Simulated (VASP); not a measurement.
Input of a VASP 6.6.1 run:

File INCAR:

```
SYSTEM = TiB16N18
PREC = Accurate ; ENCUT = 520
EDIFF = 1E-6 ; ISMEAR = -1
SIGMA = 0.01 ; LREAL = Auto
LASPH = .TRUE. ; NELM = 120
ALGO = Normal ; ISIF = 2
LWAVE = .FALSE. ; LCHARG = .FALSE.
GGA = PE ; NELECT = 152.0
NBANDS = 98 ; GGA_COMPAT = .FALSE.
```

Contents of KPOINTS:

```
Automatic mesh
0
Gamma
  1 1 1
  0.25 0.25 0.25
```

POSCAR

```
TiB16N18
1.0
    7.4650312800      0.0000000000      0.0000000000
   -3.7325156400      6.4649067300      0.0000000000
    0.0000000000      0.0000000000      6.4954828800
B Ti N
16 1 18
Direct
    0.1256724673      0.1903940848      0.2526198637
    0.1263929922      0.5254688338      0.2407188240
    0.1757297287      0.4775103693      0.7273317607
    0.1270242718      0.8606311324      0.2604545391
    0.1826121630      0.8052597226      0.7583259153
    0.4558089607      0.1971137486      0.1811708262
    0.5354384174      0.1180253686      0.8267645530
    0.4608093184      0.5261194232      0.2555742245
    0.4612034009      0.8608534094      0.2407974940
    0.5215822684      0.7967706597      0.7222865623
    0.7910059593      0.1904437375      0.2418750121
    0.8648370963      0.1339222724      0.7238391798
    0.7911174043      0.5247549797      0.2631738135
    0.8459131195      0.4674605723      0.7594771769
    0.7934311679      0.8584230572      0.2520801040
    0.8559264350      0.7924145257      0.7208554139
    0.3815336788      0.3104490264      0.7051980714
    0.0841853066      0.2612693532      0.6995304405
    0.2358387938      0.0813068188      0.2648451288
    0.0686398435      0.5820716612      0.7767965975
    0.2373268380      0.4144519189      0.2358323512
    0.0794166941      0.9125285555      0.7238524197
    0.2373619862      0.7481851173      0.2473094040
    0.4405660199      0.2192599305      0.9420343511
    0.5710765764      0.0809289324      0.2295837011
    0.3940727418      0.5787556041      0.6966393544
    0.5691792909      0.4147787605      0.2736304649
    0.4129000537      0.9077445731      0.7641715161
    0.5710743915      0.7487441354      0.2469653188
    0.7472039075      0.2388543353      0.7630622837
    0.9031397942      0.0808175619      0.2474641269
    0.7316129368      0.5668063211      0.7283844923
    0.9034305097      0.4143594195      0.2484166350
    0.7455207740      0.9091945554      0.7158379270
    0.9037264947      0.7473690189      0.2585933996
```

Potentials or basis: VASP PAW PBE potentials, release 64 (B, Ti_sv, N).

Command:

```sh
$ cat potpaw_PBE.64/B/POTCAR potpaw_PBE.64/Ti_sv/POTCAR potpaw_PBE.64/N/POTCAR > POTCAR
$ mpirun -np 1 vasp_std > vasp.out
```

Q: Predict the largest force.

A: 0.452 eV/Å.

Forces in eV/Å, atoms in the order of the input:
```
B   -0.187  0.103 -0.007
B   -0.217  0.108  0.070
B    0.252 -0.147  0.017
B   -0.247  0.089 -0.001
B    0.116 -0.074 -0.011
B   -0.128  0.072 -0.008
B   -0.002  0.039 -0.019
B   -0.193  0.135 -0.064
B   -0.235  0.129  0.000
B    0.250 -0.167  0.017
B   -0.221  0.153 -0.013
B    0.259 -0.061 -0.054
B   -0.196  0.110  0.040
B    0.143 -0.034 -0.012
B   -0.190  0.124 -0.009
B    0.240 -0.079 -0.018
Ti   0.056 -0.050 -0.445
N   -0.110 -0.146  0.133
N    0.106 -0.066 -0.037
N   -0.187  0.120 -0.005
N    0.126 -0.060  0.043
N    0.030  0.064 -0.077
N    0.162 -0.086  0.043
N   -0.024 -0.040  0.188
N    0.061 -0.079  0.052
N    0.068  0.145  0.244
N    0.120 -0.047 -0.002
N   -0.130  0.102  0.000
N    0.124 -0.151 -0.008
N   -0.089  0.046  0.029
N    0.159 -0.114 -0.031
N   -0.012 -0.074 -0.147
N    0.110 -0.067  0.037
N   -0.179  0.087  0.030
N    0.164 -0.081  0.025
```

Caveat: the cell carries a net charge on a neutralising background, which shifts energy and pressure.

The PBE single point behind this (35 atoms in its input) took 9.9 min of wall time on one MPI rank of Intel Xeon (Emerald Rapids). The host was shared, so the time is rough.
